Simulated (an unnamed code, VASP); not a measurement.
## One calculation of MgS, two programs

```
Mg S
1.0
     3.99362    0.00000    0.00000
    -1.99681    3.45857    0.00000
     0.00000    0.00000    6.50707
Mg S
2 2
Cartesian
  1.9968 1.1529 3.2464
  0.0000 2.3057 6.4999
  0.0000 2.3057 2.4473
  1.9968 1.1529 5.7008
```

Change from the starting cell: epitaxial_xy strain -0.9%.

Alike in both runs: task single point; functional r2SCAN; k mesh 12 × 12 × 4; no spin polarisation.

```csv
,VASP,unnamed code
version,VASP 6.6.1,unnamed code
potentials or method,"VASP PAW PBE potentials, release 64 (Mg, S)","plane waves, PAW"
plane-wave cutoff (eV),520,500
occupations,"gaussian, width 0.01 eV",fixed
valence electrons in the cell,16,32
```

VASP gave:

| Quantity | Value |
| --- | --- |
| gap on the k mesh at the Fermi level (eV) | 4.24 |
| pressure (GPa) | 0.3 |
| traceless stress, the component that is largest in VASP (GPa) | -0.58 |

Task: What did the unnamed code give for the same quantities?

Result: gap on the k mesh at the Fermi level (eV): 4.26; pressure (GPa): 0.6; traceless stress, the component that is largest in VASP (GPa): -0.59.

VASP's potentials were made for PBE, not for r2SCAN. VASP's potentials hold 16 valence electrons a cell and the unnamed code's 32, so a difference there can come from the potentials and not from the codes.

How long it took:

- unnamed code: 2.8 s of wall time on 4 threads of an Intel Xeon 6975P-C (Granite Rapids), started by `dft run input.yaml --threads 4 --pin off --max-ram 4608MiB --backend cpu --events-out ev --progress --plain --runs-dir out`.

Each time is that of a single run on a host shared with other jobs, which can slow it. A time includes anything else that the run computed. The unnamed code was a development build.
